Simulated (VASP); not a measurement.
# Al35InN36 (a cell with a defect) in VASP: single point with PBE

Aim: the single point of Al35InN36 (a cell with a defect) with PBE.

Program: VASP 6.6.1. These are calculated values, not measurements. Logs are shortened: lines on timing, memory, paths and dates and some standing lists are left out, and cuts for length are marked.

## Step 1: The cell of the first run

The cell holds a defect, 72 atoms: a = 9.389 Å, b = 9.389 Å, c = 10.035 Å, α = 90.00°, β = 90.00°, γ = 120.00°.

## Step 2: Single point, PBE, collinear spin

INCAR

```
  PREC = Accurate
  ENCUT = 520
  EDIFF = 1E-6
  ISMEAR = 0
  SIGMA = 0.01
  LREAL = Auto
  LASPH = T
  NELM = 150
  ALGO = Normal
  ISIF = 2
  LWAVE = F
  LCHARG = F
  ISPIN = 2
  MAGMOM = 0 0 0 0 0 0 0 0 0 0 0 0 0 0 0 0 0 0 0 0 0 0 0 0 0 0 0 0 0 0 0 0 0 0 0 0 0 0 0 0.09 0 0 0.01 0.01 0 0 0 0 0 0 0 0.02 0 0.01 0.13 0.09 0 0 0.01 0.01 0 0 0 0 0 0 0 0 0 0 0 0.07
  LORBIT = 11
  NUPDOWN = 1.0
  GGA = PE
  NBANDS = 195
  NELECT = 299.0
```

KPOINTS

```
Automatic mesh
0
Gamma
  1 1 1
  0.25 0.25 0.25
```

POSCAR

```
Al35InN36
1.0
    9.3892708692      0.0000000883      0.0000000000
   -4.6946355111      8.1313470516      0.0000000000
    0.0000000000      0.0000000000     10.0348065900
Al N In
35 36 1
Direct
    0.2215822120      0.1107662317      0.2499733281
    0.1079556386      0.2204302756      0.4988346245
    0.2226032717      0.1117927121      0.7489596807
    0.1089612019      0.2195521082      0.9994451042
    0.2178316503      0.4420141971      0.2411298342
    0.1114265633      0.5551588022      0.4994541728
    0.2194031911      0.4432381486      0.7563383666
    0.1089568021      0.5564438930      0.9997132991
    0.2218074912      0.7782263555      0.2492493867
    0.1110284680      0.8890507835      0.4991209046
    0.2223492239      0.7775556683      0.7485145542
    0.1108462320      0.8889061824      0.9992075437
    0.5548582614      0.1104389987      0.2520776928
    0.4448879149      0.2228143958      0.4995315318
    0.5556883082      0.1116388679      0.7494177686
    0.4439232246      0.2199650687      1.0020183931
    0.5554724814      0.4443791327      0.2462195664
    0.5581168257      0.4415683533      0.7585464153
    0.4445025429      0.5552861158      0.9920678665
    0.5580641191      0.7823710515      0.2408226503
    0.4449709402      0.8887215486      0.4995170141
    0.5563761752      0.7800666425      0.7559706794
    0.4435058555      0.8909315841      0.9994613989
    0.8888308625      0.1108275548      0.2513657332
    0.7772469626      0.2226711721      0.4989464476
    0.8884188289      0.1113834303      0.7485185865
    0.7776823730      0.2223293005      1.0002126525
    0.8893430823      0.4449595576      0.2520432417
    0.7770648754      0.5550348869      0.4994266691
    0.8883364984      0.4443488824      0.7493685154
    0.7799722782      0.5559056690      1.0020171126
    0.8891571310      0.7783145519      0.2498759319
    0.7797214236      0.8921915238      0.4987256459
    0.8881470768      0.7771840379      0.7488656822
    0.7803318466      0.8907735314      0.9992082332
    0.2214141283      0.1112364725      0.4407859553
    0.1092450272      0.2175120069      0.1870960234
    0.2221807533      0.1109971605      0.9391512721
    0.1112245920      0.2227423776      0.6906655968
    0.1903374986      0.4264802258      0.4245489743
    0.1092966889      0.5578887883      0.1877928040
    0.2155985756      0.4416307393      0.9462536550
    0.1101892973      0.5545150287      0.6915161696
    0.2213542046      0.7788728242      0.4395242999
    0.1110038549      0.8888706737      0.1896707169
    0.2215659137      0.7784370610      0.9385958199
    0.1110917509      0.8888871604      0.6896467114
    0.5539962807      0.1120326343      0.4419494472
    0.4429105941      0.2197066287      0.1906427529
    0.5559058462      0.1121738647      0.9396620425
    0.4449824803      0.2227935570      0.6908689747
    0.5626461396      0.4372072671      0.4335880082
    0.4440650148      0.5559574579      0.1868193523
    0.5589609697      0.4410019506      0.9479456635
    0.4459868970      0.5530852275      0.7332680944
    0.5740737845      0.8106869865      0.4239503248
    0.4419695715      0.8906450919      0.1874789341
    0.5582249677      0.7841523247      0.9460066026
    0.4454634579      0.8898686645      0.6916257096
    0.8886043109      0.1117740541      0.4415762506
    0.7776648668      0.2220993256      0.1910332553
    0.8882020738      0.1116227468      0.9383652619
    0.7776497632      0.2222961369      0.6899590842
    0.8880286842      0.4459412791      0.4419230897
    0.7801462281      0.5568763605      0.1907465807
    0.8879113028      0.4440533959      0.9396025691
    0.7769361546      0.5548091057      0.6907520302
    0.8888659354      0.7785912117      0.4407145348
    0.7825388945      0.8906437116      0.1868466844
    0.8888230040      0.7774918770      0.9390376989
    0.7771926871      0.8886232794      0.6905741868
    0.4377531609      0.5632421049      0.5065108546
```

Potentials or basis: VASP PAW PBE potentials, release 64 (Al, N, In_d).

Run with:

```
$ cat potpaw_PBE.64/Al/POTCAR potpaw_PBE.64/N/POTCAR potpaw_PBE.64/In_d/POTCAR > POTCAR
$ mpirun -np 1 vasp_std > vasp.out
```

OUTCAR:

```text
PREC = Accurate
   ENCUT = 520
   EDIFF = 1E-6
   ISMEAR = 0
   LREAL = Auto
   LASPH = T
   NELM = 150
   ISIF = 2
   ISPIN = 2
   LORBIT = 11
   NUPDOWN = 1.0
   GGA = PE
   NELECT = 299.0

 ion  position               nearest neighbor table
   1  0.222  0.111  0.250-  37 1.89  49 1.90  45 1.90  36 1.91  16 3.08  10 3.08   2 3.09   4 3.09
                            14 3.09  12 3.10  32 3.12   9 3.12  24 3.12   5 3.13  13 3.13  17 3.13
   2  0.108  0.220  0.499-  40 1.84  60 1.87  36 1.90  39 1.93  24 3.06  26 3.08  33 3.08   1 3.09
                             3 3.10  25 3.12  10 3.13   6 3.13   5 3.15  14 3.15   7 3.16  72 3.16
   3  0.223  0.112  0.749-  51 1.90  39 1.90  47 1.91  38 1.91  14 3.09   4 3.09  10 3.09  12 3.10
                             2 3.10  16 3.11  18 3.13   7 3.13  15 3.13  26 3.14  11 3.14  34 3.14
   4  0.109  0.220  0.999-  37 1.88  42 1.88  62 1.90  38 1.90   5 3.03   7 3.04  35 3.09  26 3.09
                             3 3.09   1 3.09  24 3.10  12 3.11  27 3.12  16 3.14  19 3.15   8 3.16
   5  0.218  0.442  0.241-  40 1.85  41 1.90  37 1.90  53 1.92   4 3.03   8 3.03  28 3.10  24 3.10
                            19 3.11   1 3.13   9 3.14   6 3.15   2 3.15  17 3.16  20 3.20  72 3.21
   6  0.111  0.555  0.499-  40 1.86  64 1.91  44 1.92  43 1.93  72 3.03  28 3.07  11 3.08  30 3.10
                             9 3.10   2 3.13  25 3.13  21 3.13  10 3.14   7 3.14  29 3.14   5 3.15
   7  0.219  0.443  0.756-  55 1.86  42 1.91  43 1.91  39 1.91  19 2.99   4 3.04   8 3.04  72 3.07
                            26 3.11  30 3.11  11 3.13   3 3.13   6 3.14   2 3.16  22 3.16  18 3.19
   8  0.109  0.556  1.000-  42 1.88  41 1.89  66 1.90  46 1.91   5 3.03   7 3.04   9 3.09  31 3.09
                            30 3.09  11 3.10  28 3.10  12 3.11  27 3.12  23 3.14  19 3.16   4 3.16
   9  0.222  0.778  0.249-  57 1.89  41 1.89  45 1.90  44 1.91   8 3.09  23 3.09  10 3.09  12 3.09
[... 87 lines left out ...]
  70  0.889  0.777  0.939-  35 1.90  12 1.90  34 1.91  31 1.91
  71  0.777  0.889  0.691-  34 1.90  26 1.90  22 1.91  33 1.93
  72  0.438  0.563  0.507-  52 2.17  40 2.18  56 2.18  55 2.28  21 3.02   6 3.03  22 3.06   7 3.07
                            33 3.15   2 3.16  18 3.20  20 3.21   5 3.21  29 3.23  14 3.23  17 3.24

  LATTYP: Found a hexagonal cell.
 ALAT       =     9.3892708692
 C/A-ratio  =     1.0687524867

  Lattice vectors:

 A1 = (   9.3892708692,   0.0000000883,   0.0000000000)
 A2 = (  -4.6946355111,   8.1313470516,   0.0000000000)
 A3 = (   0.0000000000,   0.0000000000,  10.0348065900)

Analysis of symmetry for initial positions (statically):
=====================================================================
 Subroutine PRICEL returns:
 Original cell was already a primitive cell.

 Routine SETGRP: Setting up the symmetry group for a
 hexagonal supercell.

 Subroutine GETGRP returns: Found  1 space group operations
[... 299 lines left out ...]
  energy without entropy =     -521.58975935  energy(sigma->0) =     -521.58975935

 E-fermi :   6.2204     XC(G=0): -10.9117

 val. band max:       10.1989614749   @ k =  -0.2500  -0.2500   0.2500
 cond. band min:      10.6439084048   @ k =  -0.2500   0.5000   0.2500
 fundamental gap:      0.4449469299
 Fermi energy:        10.2971833839

 spin component 1

 k-point     1 :       0.2500    0.2500    0.2500
  band No.  band energies     occupation
      1      -8.7520      1.00000
      2      -8.4528      1.00000
      3      -8.4161      1.00000
      4      -8.2991      1.00000
      5      -8.0452      1.00000
      6      -7.9795      1.00000
[... 973 lines left out ...]
    160      12.0080      0.00000
    161      12.0706      0.00000
 Fermi energy:         6.2204123874

 spin component 2

 k-point     1 :       0.2500    0.2500    0.2500
  band No.  band energies     occupation
      1      -8.7403      1.00000
      2      -8.4462      1.00000
      3      -8.3946      1.00000
      4      -8.2855      1.00000
      5      -8.0375      1.00000
      6      -7.9474      1.00000
[... 973 lines left out ...]
    160      12.0254      0.00000
    161      12.0987      0.00000
 [bands above 161 left out]

------------------------ aborting loop because EDIFF is reached ----------------------------------------

  FORCE on cell =-STRESS in cart. coord.  units (eV):
  Direction    XX          YY          ZZ          XY          YZ          ZX
  --------------------------------------------------------------------------------------
  -------------------------------------------------------------------------------------
  Total       21.6416770     21.5107982     29.3982843     -0.0949235     -0.4877191      0.7152179
  in kB       45.2582877     44.9845867     61.4793396     -0.1985093     -1.0199455      1.4957037
  external PRESSURE =      50.5740713 kB  Pullay stress =       0.0000000 kB

 VOLUME and BASIS-vectors are now :
 -----------------------------------------------------------------------------
  energy-cutoff  :      520.00
  volume of cell :      766.13
      direct lattice vectors                 reciprocal lattice vectors
     9.389270869  0.000000088  0.000000000     0.106504542  0.061490427  0.000000000
    -4.694635511  8.131347052  0.000000000    -0.000000001  0.122980853  0.000000000
     0.000000000  0.000000000 10.034806590     0.000000000  0.000000000  0.099653141

 POSITION                                       TOTAL-FORCE (eV/Angst)
 -----------------------------------------------------------------------------------
      1.56049      0.90068      2.50843         0.015431     -0.016870     -0.002002
     -0.02122      1.79240      5.00571        -0.040184      0.015141      0.006383
      1.56526      0.90903      7.51567         0.023391     -0.022943      0.007108
     -0.00765      1.78525     10.02924        -0.019656      0.001341     -0.002522
     -0.02982      3.59417      2.41969         0.020876     -0.021704      0.005729
     -1.56005      4.51419      5.01193        -0.026274      0.006911     -0.001195
[... 64 lines left out ...]
      3.12551      7.22570      6.92978        -0.035994      0.006589     -0.026824
      1.46597      4.57992      5.08274        -0.026746      0.014280      0.018464
 -----------------------------------------------------------------------------------
    total drift:                               -0.008339      0.004410      0.019749

  FREE ENERGIE OF THE ION-ELECTRON SYSTEM (eV)
  ---------------------------------------------------
  free  energy   TOTEN  =      -521.5897593485 eV

  energy  without entropy=     -521.5897593485  energy(sigma->0) =     -521.58975935

 total charge

# of ion       s       p       d       tot
------------------------------------------
    1        0.370   0.436   0.000   0.806
    2        0.374   0.449   0.000   0.823
    3        0.369   0.433   0.000   0.803
    4        0.372   0.444   0.000   0.816
    5        0.370   0.439   0.000   0.809
    6        0.368   0.435   0.000   0.803
[... 64 lines left out ...]
   71        1.224   2.619   0.000   3.843
   72        0.865   0.779   9.978  11.622
--------------------------------------------------
tot         57.989 110.627   9.978 178.594

 magnetization (x)

# of ion       s       p       d       tot
------------------------------------------
    1        0.000   0.000   0.000   0.000
    2       -0.000   0.000   0.000   0.000
    3        0.000   0.000   0.000   0.000
    4        0.000   0.000   0.000   0.001
    5        0.000   0.002   0.000   0.003
    6       -0.000   0.002   0.000   0.002
[... 64 lines left out ...]
   71        0.001   0.002   0.000   0.003
   72        0.128   0.026   0.004   0.159
--------------------------------------------------
tot          0.220   0.333   0.004   0.557
```

Wall time 56 min (1 thread of Intel Xeon Platinum 8488C (Sapphire Rapids), shared host); peak memory 1.7 GiB.

Results:

```yaml
Free_energy: -521.5898 eV
Largest_force: 0.071 eV/Å
Net_moment: 1.00 μB per cell
Site_moments: Al +0.00, -0.00 (each value once); N +0.00, +0.08, +0.01, +0.02, -0.00, +0.11 (each value once); In +0.16 μB
Valence_electrons_inside_the_program's_atomic_spheres: Al 0.81, 0.82, 0.80, 0.78 (each value once); N 3.85, 3.86, 3.84, 3.83, 3.87 (each value once); In 11.62
```

Forces in eV/Å, atoms in the order of the input:
```
Al   0.015 -0.017 -0.002
Al  -0.040  0.015  0.006
Al   0.023 -0.023  0.007
Al  -0.020  0.001 -0.003
Al   0.021 -0.022  0.006
Al  -0.026  0.007 -0.001
Al   0.029 -0.004 -0.016
Al  -0.019  0.021 -0.002
Al   0.032 -0.020  0.004
Al  -0.018  0.007  0.004
Al   0.029 -0.008 -0.003
Al  -0.025  0.026 -0.002
Al   0.025 -0.013 -0.002
Al  -0.019  0.010  0.001
Al   0.012 -0.016  0.002
Al  -0.031  0.015 -0.005
Al   0.024 -0.017 -0.012
Al   0.031 -0.016  0.001
Al  -0.013  0.013  0.001
Al   0.026 -0.014  0.001
Al  -0.011  0.006  0.000
Al   0.021 -0.028 -0.012
Al  -0.024  0.023  0.001
Al   0.031 -0.004  0.006
Al  -0.026  0.023 -0.002
Al   0.026 -0.014  0.008
Al  -0.021 -0.002  0.000
Al   0.032 -0.019  0.013
Al  -0.007  0.014  0.000
Al   0.025 -0.014 -0.010
Al  -0.036  0.014  0.001
Al   0.025 -0.010  0.010
Al  -0.030  0.029  0.006
Al   0.020 -0.003 -0.001
Al  -0.022  0.021  0.000
N    0.036 -0.030 -0.001
N   -0.039  0.025  0.005
N    0.047 -0.020  0.002
N   -0.027  0.021 -0.035
N    0.014  0.032 -0.005
N   -0.044  0.023 -0.011
N    0.044 -0.019 -0.007
N   -0.044  0.027  0.017
N    0.027 -0.025 -0.011
N   -0.032  0.021  0.008
N    0.038 -0.041  0.007
N   -0.037  0.014 -0.006
N    0.042 -0.007 -0.011
N   -0.034  0.033  0.012
N    0.037 -0.027 -0.005
N   -0.028  0.027  0.002
N    0.058 -0.036  0.019
N   -0.049  0.028  0.004
N    0.047 -0.031  0.020
N   -0.011  0.025  0.001
N   -0.023 -0.021 -0.006
N   -0.041  0.025  0.000
N    0.041 -0.035 -0.008
N   -0.047  0.015  0.009
N    0.048 -0.042 -0.009
N   -0.027  0.026  0.000
N    0.025 -0.012  0.005
N   -0.041  0.027  0.001
N    0.028 -0.027 -0.008
N   -0.046  0.022 -0.012
N    0.030 -0.013  0.006
N   -0.030  0.013  0.014
N    0.034 -0.016 -0.002
N   -0.042  0.018  0.000
N    0.046 -0.023  0.004
N   -0.036  0.007 -0.027
In  -0.027  0.014  0.018
```

Caveat: the k points lie up to 0.39 Å⁻¹ apart; the cell carries a net charge on a neutralising background, which shifts energy and pressure; the cell is charged against a uniform background, so pressure and absolute levels hang on convention; spin-orbit coupling is left out, which moves the levels of the heavy elements; the total moment is fixed, so each spin has its own Fermi level and the state may be an excited one.
